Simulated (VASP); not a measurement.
Write the native input for VASP 6.6.1 that does the following.

* Task: single point
* Functional: PBEsol
* Potentials or basis: VASP PAW PBE potentials, release 64 (Sn_d, H)
* Cutoff: 520 eV
* k mesh: 6 × 3 × 1
* Occupations: gaussian, width 0.05 eV
* Spin: no spin polarisation
* Dipole correction: yes
* Further INCAR settings: LREAL = Auto; ALGO = Normal; EDIFF = 1e-06; NBANDS = 115

The structure of Sn7H2 lies in POSCAR:

```
Sn7H2
1.0
    4.6255803528      0.0000000000      0.0000000000
    0.0000000000      9.2511607056      0.0000000000
    0.0000000000      0.0000000000     23.6784741770
Sn H
14 4
Direct
    0.0000000000      0.2500000000      0.2118437377
    0.0000000000      0.7500000000      0.2118437377
    0.0000000000      0.5000000000      0.2809102496
    0.0000000000      0.0000000000      0.2809102496
    0.5000000000      0.5000000000      0.3499767614
    0.5000000000      0.0000000000      0.3499767614
    0.5000000000      0.7540461159      0.4242723136
    0.5000000000      0.2474976530      0.4184586377
    0.0000000000      0.7563199048      0.4999438472
    0.0000000000      0.2466911386      0.4869728826
    0.0000000000      0.0189710148      0.5722511430
    0.0000000000      0.4858813260      0.5611410506
    0.5000000000      0.1579862532      0.6254521492
    0.5000000000      0.4704942514      0.6359257970
   -0.3045898427      0.2500000000      0.1694126054
    0.3045898427      0.2500000000      0.1694126054
    0.3027625626      0.7500000000      0.1688415084
   -0.3027625626      0.7500000000      0.1688415084
```

The input as run:

INCAR

```
  PREC = Accurate
  ENCUT = 520
  EDIFF = 1E-6
  ISMEAR = 0
  SIGMA = 0.05
  LREAL = Auto
  LASPH = True
  NELM = 100
  ALGO = Normal
  ISIF = 2
  LWAVE = False
  LCHARG = True
  LDIPOL = True
  IDIPOL = 3
  DIPOL = 0.5 0.5 0.366
  GGA = PS
  LELF = True
  LVHAR = True
  LVACPOTAV = True
  NBANDS = 115
```

KPOINTS

```
regular mesh
0
Gamma
  6 3 1
```

Potentials or basis: VASP PAW PBE potentials, release 64 (Sn_d, H).

Command:

```console
$ cat potpaw_PBE.64/Sn_d/POTCAR potpaw_PBE.64/H/POTCAR > POTCAR
$ mpirun -np 1 vasp_std > vasp.out
```

It gave:

| Property | Result |
| --- | --- |
| Largest force | 0.893 eV/Å |
| Band gap on the k mesh | zero (bands 100 and 101 overlap by 0.06 eV) |

Caveat: the PAW data sets were made with another functional, which shifts forces and pressure a little; spin-orbit coupling is left out, which moves the levels of the heavy elements.

Wall time 27 min on 1 thread of AMD EPYC 9R14 (Zen 4), with other jobs on the host, peak memory 1.1 GiB.
